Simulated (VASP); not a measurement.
TeAs2:

```
Te As
1.0
    -3.55645    3.55645    2.94052
     3.55645   -3.55645    2.94052
     3.55645    3.55645   -2.94052
Te As
2 4
Direct
  0.75000 0.25000 0.50000
  0.00000 0.00000 0.00000
  0.37500 0.62500 0.25000
  0.37500 0.12500 0.75000
  0.37500 0.62500 0.75000
  0.87500 0.62500 0.25000
```

- Program: VASP 6.6.1
- Task: relaxation of cell and atoms
- Functional: PBEsol
- Potentials or basis: VASP PAW PBE potentials, release 64 (Te, As)
- Cutoff: 600 eV
- k mesh: 8 × 8 × 8
- Occupations: gaussian, width 0.1 eV
- Spin: no spin polarisation

At the start: pressure -3.7 GPa; volume 24.80 Å³/atom.

Task: Where does the relaxation end?

Result: Over 6 steps the energy falls by 17.2 meV/atom and the volume is 23.32 Å³/atom (-6.0 %); space group I4_1/amd (No. 141, to 0.1 Å) before and after.

The path:
```csv
step,energy change (eV),largest force (eV/Å),pressure (GPa),volume (Å³)
1,0.0000,0.0000,-3.68,148.77
2,-0.0679,0.0000,2.25,136.83
3,-0.0977,0.0000,-0.08,140.88
4,-0.1009,0.0000,-0.06,140.52
5,-0.1029,0.0000,0.02,139.77
6,-0.1030,0.0000,0.02,139.91
```

Final structure:
```xyz
6
Lattice="-3.4718 3.4718 2.9018 3.4718 -3.4718 2.9018 3.4718 3.4718 -2.9018" Properties=species:S:1:pos:R:3 pbc="T T T"
Te    0.0000    3.4718    1.4509
Te    0.0000    0.0000    0.0000
As    1.7359    0.0000    2.1763
As    1.7359    3.4718   -0.7254
As    3.4718    1.7359    0.7254
As    0.0000    1.7359    3.6272
```

Caveat: the PAW data sets were made with another functional, which shifts forces and pressure a little.

Cost: the PBEsol cell relaxation behind this (6 atoms in its input) took 6.7 min (wall time) on one MPI rank of Intel Xeon 8481C. Command: `mpirun -np 1 vasp_std > vasp.out`. The host was shared with other jobs, which can slow a run.
